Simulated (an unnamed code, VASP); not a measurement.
# Zn: VASP beside the unnamed code

```
CELL_PARAMETERS angstrom
0.00000 1.71296 1.71296
1.71296 0.00000 1.71296
1.71296 1.71296 0.00000
ATOMIC_POSITIONS crystal
Zn 0.00000 0.00000 0.00000
```

Alike in both runs: task relaxation of cell and atoms; functional PBEsol; k mesh 10 × 10 × 10; occupations gaussian, width 0.1 eV; no spin polarisation.

|  | VASP | unnamed code |
| --- | --- | --- |
| version | VASP 6.6.1 | unnamed code |
| potentials or method | VASP PAW PBE potentials, release 64 (Zn), cutoff 600 eV | scalar-relativistic, plane waves, PAW |
| valence electrons in the cell | 12 | 12 |

VASP gave:

```
gap on the k mesh at the Fermi level, each at its own relaxed structure (eV) : none
relaxed volume (Å³/atom)                                                     : 14.12
relaxed cell length with the largest relative difference (Å)                 : 2.713
```

Which values does the unnamed code return?

gap on the k mesh at the Fermi level, each at its own relaxed structure (eV): none; relaxed volume (Å³/atom): 14.02; relaxed cell length with the largest relative difference (Å): 2.707.

VASP's potentials were made for PBE, not for PBEsol. A gap of «none» marks a metal or a gap that the smearing closes.

Noted on VASP's run: the volume moved by over 15 %.

How long it took:

- unnamed code: 4.1 s of wall time on 1 thread of an Arm Neoverse V2, started by `dft run input.yaml --threads 1 --pin off --max-ram 2560MiB --backend cpu --events-out ev --progress --plain --runs-dir out`.

Each run was timed once on a host shared with other jobs, which can slow it. The unnamed code's time covers its whole relaxation, of 8 steps. The unnamed code was a development build.
